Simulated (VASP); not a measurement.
Wanted: the native input for a VASP 6.6.1 run.

* Task: single point
* Functional: BLYP
* Dispersion: D4
* Potentials or basis: VASP PAW PBE potentials, release 64 (Bi_d, Te)
* Cutoff: 520 eV
* k mesh: 7 × 7 × 7
* Occupations: fermi-dirac, width 0.05 eV
* Spin: no spin polarisation
* Dipole correction: no
* Further INCAR settings: ALGO = Normal; EDIFF = 1e-07; NBANDS = 32

The structure of Bi2Te3 lies in POSCAR:

```
Bi2Te3
1.0
    2.2075236021      1.2745143459     10.2329909245
   -2.2075236021      1.2745143459     10.2329909245
    0.0000000000     -2.5490286918     10.2329909245
Bi Te
2 3
Direct
    0.6000000000      0.6000000000      0.6000000000
    0.4000000000      0.4000000000      0.4000000000
    0.7905000000      0.7905000000      0.7905000000
    0.2095000000      0.2095000000      0.2095000000
    0.0000000000      0.0000000000      0.0000000000
```

These files were run (other wordings do the same):

INCAR

```
SYSTEM = Bi2Te3
AGGAC = 1.0 ; AGGAX = 1.0
ALDAC = 0.0 ; ALDAX = 1.0
ALGO = Normal ; EDIFF = 1E-7
ENCUT = 520 ; GGA = B5
ISIF = 2 ; ISMEAR = -1
IVDW = 13 ; LASPH = .True.
LCHARG = .False. ; LREAL = .False.
LWAVE = .False. ; NBANDS = 32
NELM = 80 ; PREC = Accurate
SIGMA = 0.05 ; VDW_A1 = 0.44488865
VDW_A2 = 4.0933009 ; VDW_S6 = 1.0
VDW_S8 = 2.34076671
```

KPOINTS

```
k-points
0
Gamma
  7 7 7
  0 0 0
```

Potentials or basis: VASP PAW PBE potentials, release 64 (Bi_d, Te).

Run with:

```bash
$ cat potpaw_PBE.64/Bi_d/POTCAR potpaw_PBE.64/Te/POTCAR > POTCAR
$ mpirun -np 1 vasp_std > vasp.out
```

It gave:

| Quantity | Value |
| --- | --- |
| Pressure | 0.2 GPa |
| Largest force | 0.078 eV/Å |
| Band gap on the k mesh | 0.32 eV |
| Dispersion energy per atom | -0.905 eV |

Caveat: the PAW data sets were made with another functional, which shifts forces and pressure a little; spin-orbit coupling is left out, which moves the levels of the heavy elements.

It took 18 min on 1 thread of Intel(R) Xeon(R) 6975P-C (Granite Rapids), with other jobs on the host, peak memory 0.99 GiB.
